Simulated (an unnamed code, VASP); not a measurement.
## Two plane-wave programs on La3YO2

```
La Y O
1.0
     7.11731    0.00000    0.00000
    -3.55865    6.16377    0.00000
     0.00000    0.00000    3.16958
La Y O
3 1 2
Direct
  0.50000 0.00000 0.50000
  0.00000 0.50000 0.50000
  0.50000 0.50000 0.50000
  0.00000 0.00000 0.50000
  0.33333 0.66667 0.00000
  0.66667 0.33333 0.00000
```

Alike in both runs: functional PBE; k mesh 3 × 3 × 3; occupations gaussian, width 0.2 eV; no spin polarisation.

The unnamed code relaxed the structure, and its values are those at the end. VASP's run is a single point on that final structure, the one shown.

```csv
,VASP,unnamed code
version,VASP 6.6.1,unnamed code
potentials or method,"VASP PAW PBE potentials, release 64 (La, Y_sv, O)","scalar-relativistic, plane waves, PAW"
plane-wave cutoff (eV),600,420
valence electrons in the cell,56,56
```

The unnamed code gave:

```
gap on the k mesh at the Fermi level (eV) : none
pressure (GPa)                            : -0.4
```

**Question.** Estimate VASP's values.

**Answer.** gap on the k mesh at the Fermi level (eV): none; pressure (GPa): -0.5.

A gap of «none» marks a metal or a gap that the smearing closes.

The k mesh is coarse, so the values compare programs but aren't converged. Neither program's run includes spin-orbit coupling.

Cost of the runs:

- unnamed code: 22 s of wall time on 1 thread of an AMD EPYC 9R45 (Zen 5), started by `dft run input.yaml --threads 1 --pin off --max-ram 2560MiB --backend cpu --events-out ev --progress --plain --runs-dir out`.

Each time is that of a single run on a host shared with other jobs, which can slow it. The unnamed code's time covers its whole relaxation, of 17 steps. The unnamed code was a development build. These times show the scale of the cost.
